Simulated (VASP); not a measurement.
Here is a VASP 6.6.1 calculation.

Contents of INCAR:

```
PREC = Accurate ; ENCUT = 520
EDIFF = 1E-6 ; ISMEAR = -1
SIGMA = 0.01 ; LREAL = False
LASPH = True ; NELM = 120
ALGO = Normal ; ISIF = 2
LWAVE = False ; LCHARG = False
GGA = PE ; NELECT = 172.0
NBANDS = 104 ; GGA_COMPAT = False
```

Contents of KPOINTS:

```
Automatic mesh
0
Gamma
  1 1 1
```

Contents of POSCAR:

```
Hf7GeO15
1.0
   -0.8929106200      5.2124939800      5.2775973300
    4.2687115500      0.0000000000      5.2725637200
    5.1616221700      5.2124939800     -0.0050336100
Hf Ge O
7 1 15
Direct
    0.4524633378      0.2670481055     -0.0053445512
    0.9645119255      0.7451458396      0.4960917909
    0.0181334704      0.7726297858      0.9415782726
    0.5188049720      0.2864180828      0.4348935338
    0.0750632267      0.2024038865      0.4894959115
    0.5567148594      0.7287445972      1.0034157038
    0.9916566062      0.2170384648      0.0501800792
    0.4654541761      0.7055986583      0.5635858277
    0.1497529927      0.8295629125      0.5991726759
    0.6237074987      0.3439347213      0.1140399248
    0.1204302556      0.4052179895      0.1390458880
    0.7364600663      0.6273399046      0.5677073993
    0.3667159126      0.6803853164      0.8692085013
    0.8584854594      0.1460974292      0.4045410612
    0.4077691272      0.0436787113      0.4292051676
    0.8891239521      0.5860573609      0.8727131761
    0.3052421938      0.0338492242      0.0396976153
    0.0264210311      0.1402898426      0.7941285570
    0.5272171331      0.6290250640      0.3119442390
    0.2020723541      0.4611537753      0.4424759790
    0.6981074206      0.9715345994      0.9330768143
    0.4609677369      0.3882670783      0.6872037237
    0.9571833039      0.8798879538      0.1888761327
```

Potentials or basis: VASP PAW PBE potentials, release 64 (Hf_pv, Ge_d, O).

Command:

```console
$ cat potpaw_PBE.64/Hf_pv/POTCAR potpaw_PBE.64/Ge_d/POTCAR potpaw_PBE.64/O/POTCAR > POTCAR
$ mpirun -np 1 vasp_gam > vasp.out
```

Problem. What does it give for the largest force?

Solution. 0.223 eV/Å.

Forces in eV/Å, atoms in the order of the input:
```
Hf  -0.082 -0.056 -0.040
Hf  -0.102 -0.009 -0.003
Hf   0.040 -0.025  0.030
Hf   0.062 -0.165  0.138
Hf  -0.039  0.143  0.000
Hf   0.076  0.106  0.016
Hf  -0.092  0.009 -0.047
Ge  -0.025 -0.003 -0.008
O    0.110 -0.098 -0.037
O    0.092  0.001 -0.025
O   -0.054 -0.006  0.024
O   -0.006  0.065  0.150
O    0.054  0.042 -0.055
O   -0.023 -0.004 -0.003
O    0.131 -0.070  0.066
O    0.070  0.032 -0.028
O   -0.001 -0.010  0.030
O   -0.024 -0.001 -0.009
O   -0.149 -0.072 -0.065
O    0.003  0.029 -0.037
O    0.026  0.006 -0.054
O   -0.053  0.061 -0.092
O   -0.016  0.024  0.048
```

Caveat: the k points lie up to 1.11 Å⁻¹ apart; the cell carries a net charge on a neutralising background, which shifts energy and pressure.

Run time: the PBE single point behind this (23 atoms in its input) took 53 s of wall time on one MPI rank of Intel Xeon 6975P-C (Granite Rapids). The host was shared, so the time is rough.
